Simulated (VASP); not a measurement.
Li2O: single point with LDA

The system is Li2O.

```
Li O
1.0
     0.00000    2.26539    2.26539
     2.26539    0.00000    2.26539
     2.26539    2.26539    0.00000
Li O
2 1
Direct
  0.26562 0.23438 0.23438
  0.76562 0.73438 0.73438
  0.98645 0.01355 0.01355
```

| Property | Result |
| --- | --- |
| Program | VASP 6.6.1 |
| Task | single point |
| Functional | LDA |
| Potentials or basis | VASP PAW LDA potentials, release 64 (Li_sv, O) |
| Cutoff | 750 eV |
| k mesh | 10 × 10 × 10 |
| Occupations | gaussian, width 0.05 eV |
| Spin | no spin polarisation |

```json
{"Pressure": "-1.5 GPa", "Largest force": "0.761 eV/Å", "Band gap on the k mesh": "4.85 eV, indirect (least direct gap 5.64 eV)"}
```

Forces on the atoms (eV/Å):
```
Li   0.380  0.000  0.000
Li   0.380  0.000  0.000
O   -0.761  0.000  0.000
```

Stress tensor (GPa, compression positive):
```
-2.07  0.00  0.00
 0.00 -1.16  0.00
 0.00  0.00 -1.16
```

Levels at points of the mesh, in eV from the valence-band top:
```tsv
k point	band 2	band 3	band 4	band 5	band 6	band 7	band 8	band 9	band 10	band 11
(0.00, 0.00, 0.00)	-41.36	-15.21	-0.07	-0.07	0.00	5.64	11.92	11.99	11.99	19.28
(0.50, 0.00, 0.00)	-41.56	-15.00	-2.96	-0.55	-0.50	9.41	10.16	12.07	12.09	18.23
(0.50, 0.50, 0.00)	-41.48	-14.97	-1.65	-1.53	-1.52	4.85	13.22	13.87	15.17	16.80
(0.00, 0.50, 0.50)	-41.48	-14.94	-1.72	-1.58	-1.58	4.98	13.80	13.80	15.01	16.25
```

Wall time 48 s on 1 thread of Intel Xeon 6975P-C, on a shared host, peak memory 0.17 GiB.

A k mesh can miss the band edges.
